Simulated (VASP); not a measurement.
# BiOs2 (P4/nmm) in VASP: single point with PBE

Aim: the single point of BiOs2 with PBE.

All numbers are computed with VASP 6.6.1; they aren't measurements. Logs are shortened: lines on timing, memory, paths and dates and some standing lists are left out, and cuts for length are marked.

**1. The cell of the first run**

Symmetry: P4/nmm, No. 129, tetragonal system. The conventional cell has a = 4.113 Å, b = 4.113 Å, c = 6.276 Å, α = 90.00°, β = 90.00°, γ = 90.00°. Bi (site symmetry 4mm) has 10 Os at 2.70 to 3.58 Å within 3.6 Å. Within 3.5 Å of Os (site symmetry -4m2) lie 8 Os at 2.66 to 2.91 Å and 4 Bi at 2.79 Å. Within 3.6 Å of Os (site symmetry 4mm) lie 4 Os at 2.66 Å and 6 Bi at 2.70 to 3.58 Å.

**2. Single point, PBE**

Input file INCAR:

```
ALGO = Normal
EDIFF = 1E-6
ENCUT = 600
GGA = PE
GGA_COMPAT = False
ISIF = 2
ISMEAR = 0
LASPH = True
LCHARG = True
LELF = True
LREAL = False
LVHAR = True
LWAVE = False
NBANDS = 40
NELM = 120
PREC = Accurate
SIGMA = 0.1
```

Input file KPOINTS:

```
k-points
0
Gamma
  4 4 4
```

Input file POSCAR:

```
BiOs2
1.0
    4.1131702760      0.0000000000      0.0000000000
    0.0000000000      4.1131702760      0.0000000000
    0.0000000000      0.0000000000      6.2758818014
Bi Os
2 4
Direct
    0.0000000000      0.5000000000      0.7000000000
    0.5000000000      0.0000000000      0.3000000000
    0.0000000000      0.0000000000      0.0000000000
    0.5000000000      0.5000000000      0.0000000000
    0.0000000000      0.5000000000      0.2700000000
    0.5000000000      0.0000000000      0.7300000000
```

Potentials or basis: VASP PAW PBE potentials, release 64 (Bi_d, Os).

Started as:

```
> cat potpaw_PBE.64/Bi_d/POTCAR potpaw_PBE.64/Os/POTCAR > POTCAR
> mpirun -np 1 vasp_std > vasp.out
```

OUTCAR:

```text
EDIFF = 1E-6
   ENCUT = 600
   GGA = PE
   ISIF = 2
   ISMEAR = 0
   LASPH = True
   LREAL = False
   NELM = 120
   PREC = Accurate

 ion  position               nearest neighbor table
   1  0.000  0.500  0.700-   5 2.70   4 2.79   3 2.79   3 2.79   4 2.79   6 2.91   6 2.91   6 2.91
                             6 2.91   5 3.58   2 3.84   2 3.84   2 3.84   2 3.84
   2  0.500  0.000  0.300-   6 2.70   4 2.79   3 2.79   4 2.79   3 2.79   5 2.91   5 2.91   5 2.91
                             5 2.91   6 3.58   1 3.84   1 3.84   1 3.84   1 3.84
   3  0.000  0.000  0.000-   5 2.66   6 2.66   5 2.66   6 2.66   1 2.79   1 2.79   2 2.79   2 2.79
                             4 2.91   4 2.91   4 2.91   4 2.91
   4  0.500  0.500  0.000-   5 2.66   6 2.66   6 2.66   5 2.66   2 2.79   1 2.79   1 2.79   2 2.79
                             3 2.91   3 2.91   3 2.91   3 2.91
   5  0.000  0.500  0.270-   3 2.66   4 2.66   3 2.66   4 2.66   1 2.70   2 2.91   2 2.91   2 2.91
                             2 2.91   1 3.58
   6  0.500  0.000  0.730-   3 2.66   4 2.66   4 2.66   3 2.66   2 2.70   1 2.91   1 2.91   1 2.91
                             1 2.91   2 3.58

  LATTYP: Found a simple tetragonal cell.
 ALAT       =     4.1131702760
 C/A-ratio  =     1.5258016032

  Lattice vectors:

 A1 = (   4.1131702760,   0.0000000000,   0.0000000000)
 A2 = (   0.0000000000,   4.1131702760,   0.0000000000)
 A3 = (   0.0000000000,   0.0000000000,   6.2758818014)

Analysis of symmetry for initial positions (statically):
=====================================================================
 Subroutine PRICEL returns:
 Original cell was already a primitive cell.

 Routine SETGRP: Setting up the symmetry group for a
 simple tetragonal supercell.

 Subroutine GETGRP returns: Found 16 space group operations
 (whereof  8 operations were pure point group operations)
 out of a pool of 16 trial point group operations.

The static configuration has the point symmetry D_2d.
 The point group associated with its full space group is D_4h.

Analysis of symmetry for dynamics (positions and initial velocities):
=====================================================================
 Subroutine PRICEL returns:
 Original cell was already a primitive cell.

 Routine SETGRP: Setting up the symmetry group for a
 simple tetragonal supercell.

 Subroutine GETGRP returns: Found 16 space group operations
 (whereof  8 operations were pure point group operations)
 out of a pool of 16 trial point group operations.

The dynamic configuration has the point symmetry D_2d.
 The point group associated with its full space group is D_4h.
[... 104 lines left out ...]
   IBRION =     -1    ionic relax: 0-MD 1-quasi-New 2-CG
   NFREE  =      0    steps in history (QN), initial steepest desc. (CG)
   ISIF   =      2    stress and relaxation
   ISYM   =      2    0-nonsym 1-usesym 2-fastsym
   POTIM  = 0.5000    time-step for ionic-motion
   TEBEG  =    0.0;   TEEND  =   0.0 temperature during run
   PSTRESS=    0.0 pullay stress
   NELECT =      62.0000    total number of electrons
   NUPDOWN=      -1.0000    fix difference up-down
   EMIN   =  10.00;   EMAX   =-10.00  energy-range for DOS
   EFERMI =   0.00;   METHOD = LEGACY
   ISMEAR =     0;   SIGMA  =   0.10  broadening in eV -4-tet -1-fermi 0-gaus
   EFERMI_NEDOS =   21; number of points for ismear=-14 and -15
   IALGO  =     38    algorithm
   IMIX   =      4    mixing-type and parameters
     AMIX     =   0.40;   BMIX     =  1.00
     AMIX_MAG =   1.60;   BMIX_MAG =  1.00
  volume/ion in A,a.u.               =      17.70       119.42
  Fermi-wavevector in a.u.,A,eV,Ry     =   1.368346  2.585800 25.475161  1.872372
  Thomas-Fermi vector in A             =   2.494318
   LORBIT       =      0    0 simple, 1 ext, 2 COOP (PROOUT), +10 PAW based schemes
   GGA     = PE    functional components
   LHFCALC =     F    Hartree Fock is set to
   AEXX    =    0.0000 exact exchange contribution
   IVDW    =     0    specifies the selected vdW correction
   LEPSILON=     F    determine dielectric tensor
   LRPA    =     F    only Hartree local field effects (RPA)
 non-spin polarized calculation
 Gauss-broadening in eV      SIGMA  =   0.10
  energy-cutoff  :      600.00
  volume of cell :      106.18
 maximum number of plane-waves:      3584
 NGX is ok and might be reduce to    36

 number of electron      62.0000002 magnetization

 Free energy of the ion-electron system (eV)
  ---------------------------------------------------
  ext. energy  EPLUGINS =         0.00000000
  ---------------------------------------------------
  free energy    TOTEN  =       -46.31982912 eV

  energy without entropy =      -46.27897707  energy(sigma->0) =      -46.29940309

 E-fermi :  10.0084     XC(G=0): -12.7427

 val. band max:        9.9982626291   @ k =   0.5000   0.2500   0.2500
 cond. band min:      10.0269586749   @ k =   0.2500   0.0000   0.5000
 fundamental gap:      0.0286960459
 Fermi energy:        10.0083649781

 k-point     1 :       0.0000    0.0000    0.0000
  band No.  band energies     occupation
      1     -13.1836      2.00000
      2     -13.1792      2.00000
      3     -13.1702      2.00000
      4     -13.1630      2.00000
      5     -13.1603      2.00000
      6     -13.1603      2.00000
[... 763 lines left out ...]
     39      14.8059      0.00000
     40      14.8059      0.00000

------------------------ aborting loop because EDIFF is reached ----------------------------------------

  FORCE on cell =-STRESS in cart. coord.  units (eV):
  Direction    XX          YY          ZZ          XY          YZ          ZX
  --------------------------------------------------------------------------------------
  -------------------------------------------------------------------------------------
  Total        8.4093570      8.4093570     16.5533565      0.0000000      0.0000000      0.0000000
  in kB      126.8952126    126.8952126    249.7862446      0.0000000      0.0000000      0.0000000
  external PRESSURE =     167.8588899 kB  Pullay stress =       0.0000000 kB

 VOLUME and BASIS-vectors are now :
 -----------------------------------------------------------------------------
  energy-cutoff  :      600.00
  volume of cell :      106.18
      direct lattice vectors                 reciprocal lattice vectors
     4.113170276  0.000000000  0.000000000     0.243121469  0.000000000  0.000000000
     0.000000000  4.113170276  0.000000000     0.000000000  0.243121469  0.000000000
     0.000000000  0.000000000  6.275881801     0.000000000  0.000000000  0.159340158

 POSITION                                       TOTAL-FORCE (eV/Angst)
 -----------------------------------------------------------------------------------
      0.00000      2.05659      4.39312         0.000000      0.000000     -1.991332
      2.05659      0.00000      1.88276        -0.000000      0.000000      1.991332
      0.00000      0.00000      0.00000         0.000000      0.000000      0.000000
      2.05659      2.05659      0.00000         0.000000     -0.000000      0.000000
      0.00000      2.05659      1.69449        -0.000000      0.000000     -0.609239
      2.05659      0.00000      4.58139         0.000000      0.000000      0.609239
 -----------------------------------------------------------------------------------
    total drift:                                0.000000      0.000000     -0.000000

  FREE ENERGIE OF THE ION-ELECTRON SYSTEM (eV)
  ---------------------------------------------------
  free  energy   TOTEN  =       -46.3198291196 eV

  energy  without entropy=      -46.2789770700  energy(sigma->0) =      -46.29940309
```

OSZICAR:

```text
N       E                     dE             d eps       ncg     rms          rms(c)
DAV:   1     0.793546038879E+03    0.79355E+03   -0.31882E+04  1448   0.203E+03
DAV:   2     0.564208837424E+02   -0.73713E+03   -0.71232E+03  1440   0.629E+02
DAV:   3    -0.418053183689E+02   -0.98226E+02   -0.89909E+02  1688   0.215E+02
DAV:   4    -0.478367448790E+02   -0.60314E+01   -0.58148E+01  1744   0.546E+01
DAV:   5    -0.480692553426E+02   -0.23251E+00   -0.23212E+00  1936   0.105E+01    0.276E+01
DAV:   6    -0.467326021184E+02    0.13367E+01   -0.24538E+00  1880   0.828E+00    0.133E+01
DAV:   7    -0.470962519730E+02   -0.36365E+00   -0.36788E+00  1888   0.127E+01    0.733E+00
DAV:   8    -0.463214702345E+02    0.77478E+00   -0.16830E+00  2024   0.950E+00    0.161E+00
DAV:   9    -0.463221812153E+02   -0.71098E-03   -0.14547E-01  1584   0.193E+00    0.356E-01
DAV:  10    -0.463201068112E+02    0.20744E-02   -0.82020E-03  1904   0.614E-01    0.236E-01
DAV:  11    -0.463198549871E+02    0.25182E-03   -0.14386E-03  1792   0.326E-01    0.966E-02
DAV:  12    -0.463198266124E+02    0.28375E-04   -0.26780E-04  1616   0.141E-01    0.379E-02
DAV:  13    -0.463198317422E+02   -0.51298E-05   -0.23128E-05  1712   0.344E-02    0.832E-03
DAV:  14    -0.463198292725E+02    0.24697E-05   -0.50274E-06  1496   0.152E-02    0.307E-03
DAV:  15    -0.463198291196E+02    0.15296E-06   -0.44153E-07   808   0.573E-03
   1 F= -.46319829E+02 E0= -.46299403E+02  d E =-.408520E-01
```

stdout:

```text
POSCAR found type information on POSCAR BiOs
 POSCAR found :  2 types and       6 ions
 scaLAPACK will be used
 LDA part: xc-table for (Slater+PW92), standard interpolation
 POSCAR, INCAR and KPOINTS ok, starting setup
 FFT: planning ... GRIDC
 FFT: planning ... GRID_SOFT
 FFT: planning ... GRID
 WAVECAR not read
 entering main loop
```

It took 94 s on 1 thread of Intel Xeon 8481C, shared host; peak memory 0.29 GiB.

Results:

```
Free energy            : -46.3198 eV
Pressure               : 16.8 GPa
Largest force          : 1.991 eV/Å
Band gap on the k mesh : zero (bands 31 and 32 overlap by 0.85 eV)
```

Forces in eV/Å, atoms in the order of the input:
```
Bi   0.000  0.000 -1.991
Bi   0.000  0.000  1.991
Os   0.000  0.000  0.000
Os   0.000  0.000  0.000
Os   0.000  0.000 -0.609
Os   0.000  0.000  0.609
```

Stress tensor (GPa, compression positive):
```
12.69  0.00  0.00
 0.00 12.69  0.00
 0.00  0.00 24.98
```

Caveat: the k points lie up to 0.38 Å⁻¹ apart, too coarse for converged energies and pressures of a metal; spin-orbit coupling is left out, which moves the levels of the heavy elements; forces of over 1 eV/Å act on the atoms, so gaps and moduli don't describe the material at rest.

The gap in the log of VASP goes by the Fermi energy; the results here count the filled bands.